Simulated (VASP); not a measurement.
# WSeS in VASP: single point with PBEsol+D3(BJ)

Aim: the single point of WSeS with PBEsol+D3(BJ).

Program: VASP 6.6.1. These are calculated values, not measurements. Logs are shortened: lines on timing, memory, paths and dates and some standing lists are left out, and cuts for length are marked.

## 1. The cell of the first run

The cell holds a slab with vacuum, 3 atoms: a = 3.153 Å, b = 3.153 Å, c = 24.540 Å, α = 90.00°, β = 90.00°, γ = 120.00°.

## 2. Single point, PBEsol+D3(BJ)

INCAR

```
SYSTEM = WSeS
PREC = Accurate
ENCUT = 400
EDIFF = 1E-6
ISMEAR = 0
SIGMA = 0.04
LREAL = .FALSE.
LASPH = .TRUE.
NELM = 120
ALGO = Normal
ISIF = 2
LWAVE = .FALSE.
LCHARG = .FALSE.
LDIPOL = .TRUE.
IDIPOL = 3
DIPOL = 0.5 0.5 0.620
GGA = PS
IVDW = 12
NBANDS = 20
GGA_COMPAT = .FALSE.
NELMDL = -8
```

KPOINTS

```
regular mesh
0
G
  12 12 1
  0 0 0
```

POSCAR

```
WSeS
1.0
    3.1525919908      0.0000000000      0.0000000000
   -1.5762959954      2.7302247519      0.0000000000
    0.0000000000      0.0000000000     24.5400000000
S W Se
1 1 1
Direct
    0.3333333333      0.6666666667      0.5540474928
    0.6666666667      0.3333333333      0.6171604638
    0.3333333333      0.6666666667      0.6873572738
```

Potentials or basis: VASP PAW PBE potentials, release 64 (S, W_sv, Se).

Command:

```bash
cat potpaw_PBE.64/S/POTCAR potpaw_PBE.64/W_sv/POTCAR potpaw_PBE.64/Se/POTCAR > POTCAR
mpirun -np 1 vasp_std > vasp.out
```

OUTCAR:

```text
SYSTEM = WSeS
   PREC = Accurate
   ENCUT = 400
   EDIFF = 1E-6
   ISMEAR = 0
   LREAL = .FALSE.
   LASPH = .TRUE.
   NELM = 120
   ISIF = 2
   GGA = PS
   IVDW = 12
   NELMDL = -8
 IVDW          = 12

 ion  position               nearest neighbor table
   1  0.333  0.667  0.554-   2 2.39   2 2.39   2 2.39
   2  0.667  0.333  0.617-   1 2.39   1 2.39   1 2.39   3 2.51   3 2.51   3 2.51
   3  0.333  0.667  0.687-   2 2.51   2 2.51   2 2.51

  LATTYP: Found a hexagonal cell.
 ALAT       =     3.1525919908
 C/A-ratio  =     7.7840710348

  Lattice vectors:

 A1 = (   3.1525919908,   0.0000000000,   0.0000000000)
 A2 = (  -1.5762959954,   2.7302247519,   0.0000000000)
 A3 = (   0.0000000000,   0.0000000000,  24.5400000000)

Analysis of symmetry for initial positions (statically):
=====================================================================
 Subroutine PRICEL returns:
 Original cell was already a primitive cell.

 Routine SETGRP: Setting up the symmetry group for a
 hexagonal supercell.

 Subroutine GETGRP returns: Found  6 space group operations
 (whereof  6 operations were pure point group operations)
 out of a pool of 24 trial point group operations.

The static configuration has the point symmetry C_3v.

Analysis of symmetry for dynamics (positions and initial velocities):
=====================================================================
 Subroutine PRICEL returns:
 Original cell was already a primitive cell.

 Routine SETGRP: Setting up the symmetry group for a
 hexagonal supercell.

 Subroutine GETGRP returns: Found  6 space group operations
 (whereof  6 operations were pure point group operations)
 out of a pool of 24 trial point group operations.

The dynamic configuration has the point symmetry C_3v.

 Subroutine INISYM returns: Found  6 space group operations
 (whereof  6 operations are pure point group operations),
 and found     1 'primitive' translations

----------------------------------------------------------------------------------------

                                     Primitive cell

  volume of cell :     211.2228

  direct lattice vectors                    reciprocal lattice vectors
     3.152591991  0.000000000  0.000000000     0.317199309  0.183135106  0.000000000
    -1.576295995  2.730224752  0.000000000     0.000000000  0.366270212  0.000000000
     0.000000000  0.000000000 24.540000000     0.000000000  0.000000000  0.040749796

  length of vectors
     3.152591991  3.152591991 24.540000000     0.366270212  0.366270212  0.040749796

  position of ions in fractional coordinates (direct lattice)
     0.333333333  0.666666667  0.554047493
     0.666666667  0.333333333  0.617160464
     0.333333333  0.666666667  0.687357274

  ion indices of the primitive-cell ions
   primitive index   ion index
                 1           1
                 2           2
                 3           3

----------------------------------------------------------------------------------------

 KPOINTS: regular mesh

Automatic generation of k-mesh.
 Grid dimensions read from file:
 generate k-points for:   12   12    1

 Generating k-lattice:

  Cartesian coordinates                     Fractional coordinates (reciprocal lattice)
     0.026433276  0.015261259  0.000000000     0.083333333  0.000000000  0.000000000
     0.000000000  0.030522518  0.000000000     0.000000000  0.083333333  0.000000000
     0.000000000  0.000000000  0.040749796     0.000000000  0.000000000  1.000000000

  Length of vectors
     0.030522518  0.030522518  0.040749796

  Shift w.r.t. Gamma in fractional coordinates (k-lattice)
     0.000000000  0.000000000  0.000000000

 Subroutine IBZKPT returns following result:
 ===========================================

 Found     19 irreducible k-points:

 Following reciprocal coordinates:
            Coordinates               Weight
  0.000000  0.000000  0.000000      1.000000
  0.083333  0.000000  0.000000      6.000000
  0.166667  0.000000  0.000000      6.000000
  0.250000  0.000000  0.000000      6.000000
  0.333333  0.000000  0.000000      6.000000
  0.416667  0.000000  0.000000      6.000000
[... 11 lines left out ...]
  0.333333  0.250000  0.000000     12.000000
  0.333333  0.333333  0.000000      2.000000
   k-points           NKPTS =     19   k-points in BZ     NKDIM =     19   number of bands    NBANDS=     20
   number of dos      NEDOS =    301   number of ions     NIONS =      3
   total plane-waves  NPLWV =  92160
   dimension x,y,z NGX =    24 NGY =   24 NGZ =  160
   dimension x,y,z NGXF=    48 NGYF=   48 NGZF=  320
   ions per type =               1   1   1
   NGX,Y,Z   is equivalent  to a cutoff of  12.66, 12.66, 10.84 a.u.
   NGXF,Y,Z  is equivalent  to a cutoff of  25.31, 25.31, 21.68 a.u.
 SYSTEM =  WSeS
   PREC   = accura    normal or accurate (medium, high low for compatibility)
   ISTART =      0    job   : 0-new  1-cont  2-samecut
   ICHARG =      2    charge: 1-file 2-atom 10-const
   ISPIN  =      1    spin polarized calculation?
   LNONCOLLINEAR =      F non collinear calculations
   LSORBIT =      F    spin-orbit coupling
   LASPH  =      T    aspherical Exc in radial PAW
   ENCUT  =  400.0 eV  29.40 Ry    5.42 a.u.   5.14  5.14 40.02*2*pi/ulx,y,z
   NELM   =    120;   NELMIN=  2; NELMDL= -8     # of ELM steps
   EDIFF  = 0.1E-05   stopping-criterion for ELM
   LREAL  =      F    real-space projection
   EDIFFG = 0.1E-04   stopping-criterion for IOM
   NSW    =      0    number of steps for IOM
   IBRION =     -1    ionic relax: 0-MD 1-quasi-New 2-CG
   NFREE  =      0    steps in history (QN), initial steepest desc. (CG)
   ISIF   =      2    stress and relaxation
   ISYM   =      2    0-nonsym 1-usesym 2-fastsym
   POTIM  = 0.5000    time-step for ionic-motion
   TEBEG  =    0.0;   TEEND  =   0.0 temperature during run
   PSTRESS=    0.0 pullay stress
   NELECT =      26.0000    total number of electrons
   NUPDOWN=      -1.0000    fix difference up-down
   EMIN   =  10.00;   EMAX   =-10.00  energy-range for DOS
   EFERMI =   0.00;   METHOD = LEGACY
   ISMEAR =     0;   SIGMA  =   0.04  broadening in eV -4-tet -1-fermi 0-gaus
   EFERMI_NEDOS =   21; number of points for ismear=-14 and -15
   IALGO  =     38    algorithm
   IMIX   =      4    mixing-type and parameters
     AMIX     =   0.40;   BMIX     =  1.00
     AMIX_MAG =   1.60;   BMIX_MAG =  1.00
  volume/ion in A,a.u.               =      70.41       475.13
  Fermi-wavevector in a.u.,A,eV,Ry     =   0.814365  1.538926  9.023250  0.663190
  Thomas-Fermi vector in A             =   1.924259
   LORBIT       =      0    0 simple, 1 ext, 2 COOP (PROOUT), +10 PAW based schemes
   GGA     = PS    functional components
   LHFCALC =     F    Hartree Fock is set to
   AEXX    =    0.0000 exact exchange contribution
   IVDW    =    12    specifies the selected vdW correction
   LEPSILON=     F    determine dielectric tensor
   LRPA    =     F    only Hartree local field effects (RPA)
 non-spin polarized calculation
 Gauss-broadening in eV      SIGMA  =   0.04
  energy-cutoff  :      400.00
  volume of cell :      211.22
 maximum number of plane-waves:      3862
 NGX is ok and might be reduce to    24
   NGX = 11   NGY = 11   NGZ = 81

 dipolmoment           0.000000      0.000000      0.000019 electrons x Angstroem

 number of electron      25.9999995 magnetization

 dipolmoment           0.000000      0.000000     -0.032930 electrons x Angstroem

 Free energy of the ion-electron system (eV)
  ---------------------------------------------------
  ext. energy  EPLUGINS =         0.00000000
  ---------------------------------------------------
  free energy    TOTEN  =       -24.18192143 eV

  energy without entropy =      -24.18192143  energy(sigma->0) =      -24.18192143

 E-fermi :  -1.9327     XC(G=0):  -3.3085

 val. band max:       -2.2600499051   @ k =   0.3333   0.3333   0.0000
 cond. band min:      -0.5077701118   @ k =   0.1667   0.1667   0.0000
 fundamental gap:      1.7522797932
 Fermi energy:        -1.9327101081

 k-point     1 :       0.0000    0.0000    0.0000
  band No.  band energies     occupation
      1     -76.0794      2.00000
      2     -40.3988      2.00000
      3     -40.1604      2.00000
      4     -40.1604      2.00000
      5     -17.3701      2.00000
      6     -15.7916      2.00000
[... 12 lines left out ...]
     19       3.0635      0.00000
     20       3.1474      0.00000

 k-point     2 :       0.0833    0.0000    0.0000
  band No.  band energies     occupation
      1     -76.0781      2.00000
      2     -40.3941      2.00000
      3     -40.1859      2.00000
      4     -40.1663      2.00000
      5     -17.2482      2.00000
      6     -15.7344      2.00000
[... 12 lines left out ...]
     19       3.2781      0.00000
     20       3.3095      0.00000

 k-point     3 :       0.1667    0.0000    0.0000
  band No.  band energies     occupation
      1     -76.0745      2.00000
      2     -40.3811      2.00000
      3     -40.2548      2.00000
      4     -40.1823      2.00000
      5     -16.8983      2.00000
      6     -15.5714      2.00000
[... 12 lines left out ...]
     19       3.6990      0.00000
     20       3.7544      0.00000

 k-point     4 :       0.2500    0.0000    0.0000
  band No.  band energies     occupation
      1     -76.0697      2.00000
      2     -40.3635      2.00000
      3     -40.3477      2.00000
      4     -40.2041      2.00000
      5     -16.3694      2.00000
      6     -15.3294      2.00000
[... 314 lines left out ...]
 k-point    18 :       0.3333    0.2500    0.0000
  band No.  band energies     occupation
      1     -76.0582      2.00000
      2     -40.4656      2.00000
      3     -40.3551      2.00000
      4     -40.3213      2.00000
      5     -14.7487      2.00000
      6     -14.5696      2.00000
[... 12 lines left out ...]
     19       5.3967      0.00000
     20       6.6619      0.00000

 k-point    19 :       0.3333    0.3333    0.0000
  band No.  band energies     occupation
      1     -76.0575      2.00000
      2     -40.4357      2.00000
      3     -40.4005      2.00000
      4     -40.3189      2.00000
      5     -14.6496      2.00000
      6     -14.5002      2.00000
[... 12 lines left out ...]
     19       4.8170      0.00000
     20       6.9284      0.00000

------------------------ aborting loop because EDIFF is reached ----------------------------------------

 vacuum level on the upper side and lower side of the slab       (xc-potential included)        -0.352         0.326

 Edisp (eV)   -0.83170

 E8    (eV) :    -0.5709

  FORCE on cell =-STRESS in cart. coord.  units (eV):
  Direction    XX          YY          ZZ          XY          YZ          ZX
  --------------------------------------------------------------------------------------
  -------------------------------------------------------------------------------------
  Total       1.01080     1.01080     0.24614     0.00000     0.00000     0.00000
  in kB       7.66718     7.66718     1.86701     0.00000     0.00000     0.00000
  external pressure =        5.73 kB  Pullay stress =        0.00 kB

 VOLUME and BASIS-vectors are now :
 -----------------------------------------------------------------------------
  energy-cutoff  :      400.00
  volume of cell :      211.22
      direct lattice vectors                 reciprocal lattice vectors
     3.152591991  0.000000000  0.000000000     0.317199309  0.183135106  0.000000000
    -1.576295995  2.730224752  0.000000000     0.000000000  0.366270212  0.000000000
     0.000000000  0.000000000 24.540000000     0.000000000  0.000000000  0.040749796

 POSITION                                       TOTAL-FORCE (eV/Angst)
 -----------------------------------------------------------------------------------
     -0.00000      1.82015     13.59633        -0.000000     -0.000000     -0.069317
      1.57630      0.91007     15.14512         0.000000     -0.000000     -0.028725
     -0.00000      1.82015     16.86775        -0.000000      0.000000      0.098042
 -----------------------------------------------------------------------------------
    total drift:                               -0.000000      0.000000     -0.000113

  FREE ENERGIE OF THE ION-ELECTRON SYSTEM (eV)
  ---------------------------------------------------
  free  energy   TOTEN  =       -25.0136166655 eV

  energy  without entropy=      -25.0136166655  energy(sigma->0) =      -25.01361667

 vacuum level on the upper side and lower side of the slab         2.715         3.419
```

Run time: 1.8 min. Hardware: 1 thread of Intel Xeon Platinum 8259CL at 2.50GHz (Skylake/Cascade Lake), shared host; peak memory 0.32 GiB.

What came out:

```
Free energy                : -25.0136 eV
Largest force              : 0.098 eV/Å
Band gap on the k mesh     : 1.75 eV (least direct gap 2.08 eV)
Dispersion energy per atom : -0.277 eV
```

Forces on the atoms (eV/Å):
```
S    0.000  0.000 -0.069
W    0.000  0.000 -0.029
Se   0.000  0.000  0.098
```

Caveat: the PAW data sets were made with another functional, which shifts forces and pressure a little; spin-orbit coupling is left out, which moves the levels of the heavy elements.
